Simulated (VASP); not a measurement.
# In2H in VASP: single point with PBE

Aim: the single point of In2H with PBE.

Everything below comes from runs of VASP 6.6.1. Logs are shortened: lines on timing, memory, paths and dates and some standing lists are left out, and cuts for length are marked.

## Step 1: The cell of the first run

The cell holds a sheet with vacuum, 3 atoms: a = 4.457 Å, b = 4.457 Å, c = 15.000 Å, α = 90.00°, β = 90.00°, γ = 120.00°.

The cell was generated, and may not be a known phase.

## Step 2: Single point, PBE

INCAR reads:

```
PREC = Accurate ; ENCUT = 400
EDIFF = 1E-6 ; ISMEAR = 0
SIGMA = 0.1 ; LREAL = F
LASPH = T ; NELM = 120
ALGO = Normal ; ISIF = 2
LWAVE = F ; LCHARG = F
LDIPOL = T ; IDIPOL = 3
DIPOL = 0.5 0.5 0.491 ; GGA = PE
NBANDS = 20 ; GGA_COMPAT = F
NELMDL = -8
```

KPOINTS reads:

```
regular mesh
0
Gamma
  6 6 1
```

POSCAR reads:

```
In2H
1.0
    4.4566726500      0.0000000000      0.0000000000
   -2.2283363300      3.8595917400      0.0000000000
    0.0000000000      0.0000000000     15.0000000000
In H
2 1
Direct
    0.3333333300      0.6666666700      0.4718821900
    0.6666666700      0.3333333300      0.4718821900
    0.0000000000      0.0000000000      0.5281178100
```

Potentials or basis: VASP PAW PBE potentials, release 64 (In_d, H).

Launch:

```bash
$ cat potpaw_PBE.64/In_d/POTCAR potpaw_PBE.64/H/POTCAR > POTCAR
$ mpirun -np 1 vasp_std > vasp.out
```

OUTCAR:

```text
PREC = Accurate
   ENCUT = 400
   EDIFF = 1E-6
   ISMEAR = 0
   LREAL = F
   LASPH = T
   NELM = 120
   ISIF = 2
   GGA = PE
   NELMDL = -8

 ion  position               nearest neighbor table
   1  0.333  0.667  0.472-   2 2.57   2 2.57   2 2.57
   2  0.667  0.333  0.472-   1 2.57   1 2.57   1 2.57
   3  0.000  0.000  0.528-

  LATTYP: Found a hexagonal cell.
 ALAT       =     4.4566726500
 C/A-ratio  =     3.3657396847

  Lattice vectors:

 A1 = (   4.4566726500,   0.0000000000,   0.0000000000)
 A2 = (  -2.2283363300,   3.8595917400,   0.0000000000)
 A3 = (   0.0000000000,   0.0000000000,  15.0000000000)

Analysis of symmetry for initial positions (statically):
=====================================================================
 Subroutine PRICEL returns:
 Original cell was already a primitive cell.

 Routine SETGRP: Setting up the symmetry group for a
 hexagonal supercell.

 Subroutine GETGRP returns: Found 12 space group operations
 (whereof 12 operations were pure point group operations)
 out of a pool of 24 trial point group operations.

The static configuration has the point symmetry C_6v.

Analysis of symmetry for dynamics (positions and initial velocities):
=====================================================================
 Subroutine PRICEL returns:
 Original cell was already a primitive cell.

 Routine SETGRP: Setting up the symmetry group for a
 hexagonal supercell.

 Subroutine GETGRP returns: Found 12 space group operations
 (whereof 12 operations were pure point group operations)
 out of a pool of 24 trial point group operations.

The dynamic configuration has the point symmetry C_6v.

 Subroutine INISYM returns: Found 12 space group operations
 (whereof 12 operations are pure point group operations),
 and found     1 'primitive' translations

----------------------------------------------------------------------------------------

                                     Primitive cell

  volume of cell :     258.0141

  direct lattice vectors                    reciprocal lattice vectors
     4.456672650  0.000000000  0.000000000     0.224382646  0.129547381  0.000000000
    -2.228336330  3.859591740  0.000000000     0.000000000  0.259094761  0.000000000
     0.000000000  0.000000000 15.000000000     0.000000000  0.000000000  0.066666667

  length of vectors
     4.456672650  4.456672660 15.000000000     0.259094762  0.259094761  0.066666667

  position of ions in fractional coordinates (direct lattice)
     0.333333330  0.666666670  0.471882190
     0.666666670  0.333333330  0.471882190
     0.000000000  0.000000000  0.528117810

  ion indices of the primitive-cell ions
   primitive index   ion index
                 1           1
                 2           2
                 3           3

----------------------------------------------------------------------------------------

 KPOINTS: regular mesh

Automatic generation of k-mesh.
 Grid dimensions read from file:
 generate k-points for:    6    6    1

 Generating k-lattice:

  Cartesian coordinates                     Fractional coordinates (reciprocal lattice)
     0.037397108  0.021591230  0.000000000     0.166666667  0.000000000  0.000000000
     0.000000000  0.043182460  0.000000000     0.000000000  0.166666667  0.000000000
     0.000000000  0.000000000  0.066666667     0.000000000  0.000000000  1.000000000

  Length of vectors
     0.043182460  0.043182460  0.066666667

  Shift w.r.t. Gamma in fractional coordinates (k-lattice)
     0.000000000  0.000000000  0.000000000

 Subroutine IBZKPT returns following result:
 ===========================================

 Found      7 irreducible k-points:

 Following reciprocal coordinates:
            Coordinates               Weight
  0.000000  0.000000  0.000000      1.000000
  0.166667  0.000000  0.000000      6.000000
  0.333333  0.000000  0.000000      6.000000
  0.500000  0.000000  0.000000      3.000000
  0.166667  0.166667  0.000000      6.000000
  0.333333  0.166667  0.000000     12.000000
  0.333333  0.333333  0.000000      2.000000
   k-points           NKPTS =      7   k-points in BZ     NKDIM =      7   number of bands    NBANDS=     20
   number of dos      NEDOS =    301   number of ions     NIONS =      3
   total plane-waves  NPLWV =  88200
   dimension x,y,z NGX =    30 NGY =   30 NGZ =   98
   dimension x,y,z NGXF=    60 NGYF=   60 NGZF=  196
   ions per type =               2   1
   NGX,Y,Z   is equivalent  to a cutoff of  11.19, 11.19, 10.86 a.u.
   NGXF,Y,Z  is equivalent  to a cutoff of  22.38, 22.38, 21.72 a.u.
 SYSTEM =  unknown system
   PREC   = accura    normal or accurate (medium, high low for compatibility)
   ISTART =      0    job   : 0-new  1-cont  2-samecut
   ICHARG =      2    charge: 1-file 2-atom 10-const
   ISPIN  =      1    spin polarized calculation?
   LNONCOLLINEAR =      F non collinear calculations
   LSORBIT =      F    spin-orbit coupling
   LASPH  =      T    aspherical Exc in radial PAW
   ENCUT  =  400.0 eV  29.40 Ry    5.42 a.u.   7.27  7.27 24.46*2*pi/ulx,y,z
   NELM   =    120;   NELMIN=  2; NELMDL= -8     # of ELM steps
   EDIFF  = 0.1E-05   stopping-criterion for ELM
   LREAL  =      F    real-space projection
   EDIFFG = 0.1E-04   stopping-criterion for IOM
   NSW    =      0    number of steps for IOM
   IBRION =     -1    ionic relax: 0-MD 1-quasi-New 2-CG
   NFREE  =      0    steps in history (QN), initial steepest desc. (CG)
   ISIF   =      2    stress and relaxation
   ISYM   =      2    0-nonsym 1-usesym 2-fastsym
   POTIM  = 0.5000    time-step for ionic-motion
   TEBEG  =    0.0;   TEEND  =   0.0 temperature during run
   PSTRESS=    0.0 pullay stress
   NELECT =      27.0000    total number of electrons
   NUPDOWN=      -1.0000    fix difference up-down
   EMIN   =  10.00;   EMAX   =-10.00  energy-range for DOS
   EFERMI =   0.00;   METHOD = LEGACY
   ISMEAR =     0;   SIGMA  =   0.10  broadening in eV -4-tet -1-fermi 0-gaus
   EFERMI_NEDOS =   21; number of points for ismear=-14 and -15
   IALGO  =     38    algorithm
   IMIX   =      4    mixing-type and parameters
     AMIX     =   0.40;   BMIX     =  1.00
     AMIX_MAG =   1.60;   BMIX_MAG =  1.00
  volume/ion in A,a.u.               =      86.00       580.39
  Fermi-wavevector in a.u.,A,eV,Ry     =   0.771463  1.457853  8.097572  0.595155
  Thomas-Fermi vector in A             =   1.872886
   LORBIT       =      0    0 simple, 1 ext, 2 COOP (PROOUT), +10 PAW based schemes
   GGA     = PE    functional components
   LHFCALC =     F    Hartree Fock is set to
   AEXX    =    0.0000 exact exchange contribution
   IVDW    =     0    specifies the selected vdW correction
   LEPSILON=     F    determine dielectric tensor
   LRPA    =     F    only Hartree local field effects (RPA)
 non-spin polarized calculation
 Gauss-broadening in eV      SIGMA  =   0.10
  energy-cutoff  :      400.00
  volume of cell :      258.01
 maximum number of plane-waves:      4747
 NGX is ok and might be reduce to    30
   NGX = 15   NGY = 15   NGZ = 49

 number of electron      26.9999973 magnetization

 dipolmoment           0.000000      0.000000      0.026540 electrons x Angstroem

 Free energy of the ion-electron system (eV)
  ---------------------------------------------------
  ext. energy  EPLUGINS =         0.00000000
  ---------------------------------------------------
  free energy    TOTEN  =        -5.28598462 eV

  energy without entropy =       -5.26871588  energy(sigma->0) =       -5.27735025

 E-fermi :  -1.4276     XC(G=0):  -3.1057

 val. band max:       -1.8262903428   @ k =   0.3333   0.0000   0.0000
 cond. band min:      -1.3969236256   @ k =   0.3333   0.1667   0.0000
 fundamental gap:      0.4293667172
 Fermi energy:        -1.4275742473

 k-point     1 :       0.0000    0.0000    0.0000
  band No.  band energies     occupation
      1     -16.9287      2.00000
      2     -16.7032      2.00000
      3     -16.7032      2.00000
      4     -16.6481      2.00000
      5     -16.6481      2.00000
      6     -16.2474      2.00000
      7     -16.2474      2.00000
      8     -16.0850      2.00000
      9     -16.0850      2.00000
     10     -16.0163      2.00000
     11     -10.2208      2.00000
     12      -3.9502      2.00000
     13      -0.7101      0.00000
     14      -0.1265      0.00000
     15      -0.1265      0.00000
     16       1.2380      0.00000
     17       1.4155      0.00000
     18       2.4584      0.00000
     19       2.8874      0.00000
     20       3.1271      0.00000

 k-point     2 :       0.1667    0.0000    0.0000
  band No.  band energies     occupation
      1     -16.9426      2.00000
      2     -16.8389      2.00000
      3     -16.8030      2.00000
      4     -16.6650      2.00000
      5     -16.6271      2.00000
      6     -16.1419      2.00000
      7     -16.1168      2.00000
      8     -16.0799      2.00000
      9     -16.0679      2.00000
     10     -15.9886      2.00000
     11      -9.9408      2.00000
     12      -3.7947      2.00000
     13      -2.4635      2.00000
     14      -0.9547      0.00000
     15      -0.8797      0.00000
     16       1.6719      0.00000
     17       2.6666      0.00000
     18       2.7449      0.00000
     19       3.1664      0.00000
     20       3.9983      0.00000

 k-point     3 :       0.3333    0.0000    0.0000
  band No.  band energies     occupation
      1     -17.0636      2.00000
      2     -17.0042      2.00000
      3     -16.8183      2.00000
      4     -16.6956      2.00000
      5     -16.5766      2.00000
      6     -16.1877      2.00000
      7     -16.1188      2.00000
      8     -16.0377      2.00000
      9     -15.8488      2.00000
     10     -15.8376      2.00000
     11      -9.0792      2.00000
     12      -5.4085      2.00000
     13      -2.8911      2.00000
     14      -1.8263      2.00000
     15      -1.2239      0.00398
     16       1.8193      0.00000
     17       2.4795      0.00000
     18       3.5428      0.00000
     19       3.6443      0.00000
     20       4.0040      0.00000

 k-point     4 :       0.5000    0.0000    0.0000
  band No.  band energies     occupation
      1     -17.1291      2.00000
      2     -17.0664      2.00000
      3     -16.8016      2.00000
      4     -16.7098      2.00000
      5     -16.5444      2.00000
      6     -16.2298      2.00000
      7     -16.1305      2.00000
      8     -16.0233      2.00000
      9     -15.7581      2.00000
     10     -15.7532      2.00000
     11      -7.8559      2.00000
     12      -7.2367      2.00000
     13      -2.5654      2.00000
     14      -2.1877      2.00000
     15      -1.0422      0.00000
     16       0.6538      0.00000
     17       3.5744      0.00000
     18       3.8181      0.00000
     19       3.9477      0.00000
     20       4.9512      0.00000

 k-point     5 :       0.1667    0.1667    0.0000
  band No.  band energies     occupation
      1     -17.0726      2.00000
      2     -16.8913      2.00000
      3     -16.8542      2.00000
      4     -16.6958      2.00000
      5     -16.5794      2.00000
      6     -16.1775      2.00000
      7     -16.0703      2.00000
      8     -16.0398      2.00000
      9     -16.0273      2.00000
     10     -15.8009      2.00000
     11      -9.3695      2.00000
     12      -4.1220      2.00000
     13      -3.9814      2.00000
     14      -2.2122      2.00000
     15       0.0674      0.00000
     16       2.2226      0.00000
     17       2.5610      0.00000
     18       3.1201      0.00000
     19       3.2328      0.00000
     20       3.7060      0.00000

 k-point     6 :       0.3333    0.1667    0.0000
  band No.  band energies     occupation
      1     -17.2062      2.00000
      2     -16.9512      2.00000
      3     -16.8281      2.00000
      4     -16.7270      2.00000
      5     -16.5065      2.00000
      6     -16.2622      2.00000
      7     -16.0948      2.00000
      8     -16.0115      2.00000
      9     -15.9392      2.00000
     10     -15.6175      2.00000
     11      -8.2158      2.00000
     12      -6.3215      2.00000
     13      -4.4615      2.00000
     14      -1.3969      0.66468
     15      -0.2224      0.00000
     16       1.1470      0.00000
     17       3.2215      0.00000
     18       3.3108      0.00000
     19       4.4015      0.00000
     20       4.7982      0.00000

 k-point     7 :       0.3333    0.3333    0.0000
  band No.  band energies     occupation
      1     -17.2742      2.00000
      2     -16.8744      2.00000
      3     -16.8744      2.00000
      4     -16.7476      2.00000
      5     -16.3848      2.00000
      6     -16.3848      2.00000
      7     -16.0319      2.00000
      8     -16.0319      2.00000
      9     -15.9947      2.00000
     10     -15.5211      2.00000
     11      -6.9675      2.00000
     12      -6.9675      2.00000
     13      -5.9188      2.00000
     14      -0.0877      0.00000
     15      -0.0877      0.00000
     16      -0.0394      0.00000
     17       4.1063      0.00000
     18       4.5889      0.00000
     19       4.5889      0.00000
     20       4.8563      0.00000

------------------------ aborting loop because EDIFF is reached ----------------------------------------

 vacuum level on the upper side and lower side of the slab       (xc-potential included)        -0.079        -0.313

  FORCE on cell =-STRESS in cart. coord.  units (eV):
  Direction    XX          YY          ZZ          XY          YZ          ZX
  --------------------------------------------------------------------------------------
  -------------------------------------------------------------------------------------
  Total        6.6476884      6.6476884     -0.0347989     -0.0000000      0.0000000      0.0000000
  in kB       41.2798273     41.2798275     -0.2160887     -0.0000001      0.0000000      0.0000000
  external PRESSURE =      27.4478553 kB  Pullay stress =       0.0000000 kB

 VOLUME and BASIS-vectors are now :
 -----------------------------------------------------------------------------
  energy-cutoff  :      400.00
  volume of cell :      258.01
      direct lattice vectors                 reciprocal lattice vectors
     4.456672650  0.000000000  0.000000000     0.224382646  0.129547381  0.000000000
    -2.228336330  3.859591740  0.000000000     0.000000000  0.259094761  0.000000000
     0.000000000  0.000000000 15.000000000     0.000000000  0.000000000  0.066666667

 POSITION                                       TOTAL-FORCE (eV/Angst)
 -----------------------------------------------------------------------------------
     -0.00000      2.57306      7.07823        -0.000000     -0.000000     -0.019080
      2.22834      1.28653      7.07823         0.000000      0.000000     -0.019080
      0.00000      0.00000      7.92177         0.000000     -0.000000      0.038160
 -----------------------------------------------------------------------------------
    total drift:                               -0.000000     -0.000000      0.000149

  FREE ENERGIE OF THE ION-ELECTRON SYSTEM (eV)
  ---------------------------------------------------
  free  energy   TOTEN  =        -5.2859846212 eV

  energy  without entropy=       -5.2687158751  energy(sigma->0) =       -5.27735025

 vacuum level on the upper side and lower side of the slab         2.382         2.111
```

Run time: 44 s. Hardware: 1 thread of Intel Xeon 8481C, shared host; peak memory 0.28 GiB.

Results:

- Free energy: -5.2860 eV
- Largest force: 0.038 eV/Å
- Band gap on the k mesh: zero (an odd number of electrons rules out a gap without spin polarisation)

Forces on the atoms (eV/Å):
```
In   0.000  0.000 -0.019
In   0.000  0.000 -0.019
H    0.000  0.000  0.038
```

Caveat: spin-orbit coupling is left out, which moves the levels of the heavy elements.

The gap in the log of VASP goes by the Fermi energy; the results here count the filled bands.